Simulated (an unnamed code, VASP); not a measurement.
# C in VASP and in the unnamed code

Contents of INCAR:

```
ALGO = Normal ; EDIFF = 1E-7
EDIFFG = -0.01 ; ENCUT = 600
GGA = CA ; IBRION = 2
ISIF = 3 ; ISMEAR = -1
LASPH = T ; LCHARG = F
LREAL = F ; LWAVE = F
NELM = 100 ; NSW = 80
PREC = Accurate ; SIGMA = 0.1
```

The input KPOINTS:

```
k-points
0
Gamma
  11 11 15
```

Contents of POSCAR:

```
C
1.0
    3.3438265309      0.0000000000      0.0000000000
   -1.6719132655      2.8958387216      0.0000000000
    0.0000000000      0.0000000000      2.0497656634
C
3
Direct
    0.0000000000      0.0000000000      0.0000000000
    0.3333333333      0.6666666667      0.5000000000
    0.6666666667      0.3333333333      0.5000000000
```

Input for the unnamed code:

```yaml
crystal:
  lattice:
    - [3.3438265309, 0.0, 0.0]
    - [-1.6719132655, 2.8958387216, 0.0]
    - [0.0, 0.0, 2.0497656634]
  atoms:
    - { symbol: C, position: [0.0, 0.0, 0.0] }
    - { symbol: C, position: [0.3333333333, 0.6666666667, 0.5] }
    - { symbol: C, position: [0.6666666667, 0.3333333333, 0.5] }
hamiltonian:
  xc: lda
  pseudopotentials:
    kind: paw
    paw:
      C: "pseudopotentials/C.paw"
basis:
  ecutwfc: 420
  fft_grid_basis: typed
kpoints:
  mp_grid: { grid: [11, 11, 15], shift: [0, 0, 0] }
magnetization:
  spin_polarized: false
scf:
  occupations: { method: fermi_dirac, width: 0.1 }
relax:
  max_steps: 60
  f_tol: 0.01
  cell: {}
```

Alike in both runs: task relaxation of cell and atoms; functional LDA; k mesh 11 × 11 × 15; occupations fermi-dirac, width 0.1 eV; no spin polarisation.

```csv
,VASP,unnamed code
version,VASP 6.6.1,unnamed code
potentials or method,"VASP PAW LDA potentials, release 64 (C), cutoff 600 eV","plane waves (420 eV) with PAW, scalar-relativistic"
valence electrons in the cell,12,12
```

```tsv
	VASP	unnamed code	unnamed code less VASP
relaxed volume (Å³/atom)	8.75	11.95	+3.201
relaxed cell length with the largest relative difference (Å)	4.875	5.695	+0.8205
```

LDA's correlation is that of Perdew and Zunger in VASP and of Perdew and Wang (1992) in the unnamed code. One of these differences is far larger than is usual between the two programs; its cause wasn't traced.

Noted on VASP's run: the volume moved by over 15 %.

Cost of the runs:

- unnamed code: 34 s of wall time on 2 threads of an Arm Neoverse V1.

Each run was timed once on a shared host, so it is rough. The unnamed code's time covers its whole relaxation, of 34 steps. The unnamed code was a development build.
